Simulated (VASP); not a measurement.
Here is a VASP 6.6.1 calculation.

Contents of INCAR:

```
SYSTEM = TaS2
  ALGO = Normal
  DIPOL = 0.5 0.5 0.356
  EDIFF = 1E-6
  ENCUT = 400
  GGA = PE
  GGA_COMPAT = .False.
  IDIPOL = 3
  ISIF = 2
  ISMEAR = 0
  IVDW = 13
  LASPH = .True.
  LCHARG = .True.
  LDIPOL = .True.
  LELF = .True.
  LREAL = .False.
  LVACPOTAV = .True.
  LVHAR = .True.
  LWAVE = .False.
  NBANDS = 18
  NELM = 120
  NELMDL = -8
  PREC = Accurate
  SIGMA = 0.04
```

KPOINTS

```
k-points
0
Gamma
  12 12 1
  0 0 0
```

The input POSCAR:

```
TaS2
1.0
    3.2901700926      0.0000000000      0.0000000000
   -1.6450850463      2.8493708830      0.0000000000
    0.0000000000      0.0000000000     25.9000000000
S Ta
2 1
Direct
    0.6666666667      0.3333333333      0.2955661449
    0.6666666667      0.3333333333      0.4170654443
    0.3333333333      0.6666666667      0.3563179037
```

Potentials or basis: VASP PAW PBE potentials, release 64 (S, Ta_pv).

Launch:

```console
$ cat potpaw_PBE.64/S/POTCAR potpaw_PBE.64/Ta_pv/POTCAR > POTCAR
$ mpirun -np 1 vasp_std > vasp.out
```

(1) What does it give for the largest force?

(2) What does it give for the dispersion energy per atom?

Results:

(1) 0.010 eV/Å.

(2) -0.245 eV.

The PBE+D4 single point behind this (3 atoms in its input) took 88 s of wall time on one MPI rank of Intel Xeon Platinum 8259CL (Skylake/Cascade Lake). The host was shared, so the time is rough.
